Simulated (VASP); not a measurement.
ZrSeS: single point with LDA

The system is ZrSeS.

```
Zr Se S
1.0
     3.75002    0.00000    0.00000
    -1.87501    3.24762    0.00000
     0.00000    0.00000    6.23482
Zr Se S
1 1 1
Direct
  0.66667 0.33333 0.01251
  0.33333 0.66667 0.75338
  0.00000 0.00000 0.23411
```

```json
{
  "Program": "VASP 6.6.1",
  "Task": "single point",
  "Functional": "LDA",
  "Potentials or basis": "VASP PAW LDA potentials, release 64 (Zr_sv, Se, S)",
  "Cutoff": "500 eV",
  "k mesh": "6 × 6 × 3",
  "Occupations": "gaussian, width 0.01 eV",
  "Spin": "no spin polarisation"
}
```

```yaml
Pressure: -4.2 GPa
Largest_force: 0.320 eV/Å
Band_gap_on_the_k_mesh: 0.63 eV, indirect (least direct gap 1.16 eV)
```

Forces on the atoms (eV/Å):
```
Zr   0.000  0.000  0.085
Se   0.000  0.000  0.235
S    0.000  0.000 -0.320
```

Stress tensor (GPa, compression positive):
```
-4.64  0.00  0.00
 0.00 -4.64  0.00
 0.00  0.00 -3.28
```

Levels at points of the mesh, in eV from the valence-band top:
```csv
k point,band 9,band 10,band 11,band 12,band 13,band 14,band 15,band 16
"(0.00, 0.00, 0.00)",-2.90,-0.22,0.00,0.00,1.16,1.16,1.85,4.59
"(0.50, 0.00, 0.00)",-2.65,-2.63,-1.87,-1.17,0.74,2.70,2.98,5.13
```

It took 40 s on 1 thread of AMD EPYC 7R13 (shared host), peak memory 0.14 GiB.

A k mesh can miss the band edges.
